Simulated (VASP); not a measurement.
Er3O: single point with PBE

The system is Er3O.

```
CELL_PARAMETERS angstrom
4.53390 0.00000 0.00000
0.00000 4.53390 0.00000
0.00000 0.00000 4.53390
ATOMIC_POSITIONS crystal
Er 0.00000 0.50000 0.50000
Er 0.50000 0.00000 0.50000
Er 0.50000 0.50000 0.00000
O 0.00000 0.00000 0.00000
```

The cell was generated, and may not be a known phase.

```yaml
Program: VASP 6.6.1
Task: single point
Functional: PBE
Potentials_or_basis: VASP PAW PBE potentials, release 64 (Er_3, O), 4f in core
Cutoff: 600 eV
k_mesh: 10 × 10 × 10
Occupations: gaussian, width 0.1 eV
Spin: no spin polarisation
Dipole_correction: no
Further_INCAR_settings: ALGO = Normal; EDIFF = 1e-06; NBANDS = 24
```

```json
{
 "Pressure": "0.5 GPa",
 "Band gap on the k mesh": "zero (an odd number of electrons rules out a gap without spin polarisation)"
}
```

Levels at points of the mesh, in eV from the Fermi level:
| k point | band 14 | band 15 | band 16 | band 17 | band 18 | band 19 |
| --- | --- | --- | --- | --- | --- | --- |
| (0.00, 0.00, 0.00) | -2.82 | -1.75 | -1.19 | -1.19 | -0.74 | -0.74 |
| (0.50, 0.00, 0.00) | -2.28 | -0.95 | -0.27 | 0.37 | 0.69 | 1.58 |
| (0.50, 0.50, 0.00) | -1.01 | -0.36 | -0.36 | 0.45 | 1.25 | 1.57 |
| (0.50, 0.50, 0.50) | -1.99 | -1.99 | -1.99 | -0.33 | 1.75 | 1.75 |

Wall time 110 s on 1 thread of Intel(R) Xeon(R) Platinum 8488C (Sapphire Rapids), with other jobs on the host, peak memory 0.28 GiB.

Caveat: spin-orbit coupling is left out, which moves the levels of the heavy elements; the 4f electrons are frozen in the core, so they carry no moment and show no levels; an odd number of electrons without spin polarisation forces a metal; a magnetic or distorted state may lie lower; the run has no spin polarisation. With open d or f shells a metallic result of PBE can be an artefact of self-interaction; +U or a hybrid may open a gap.
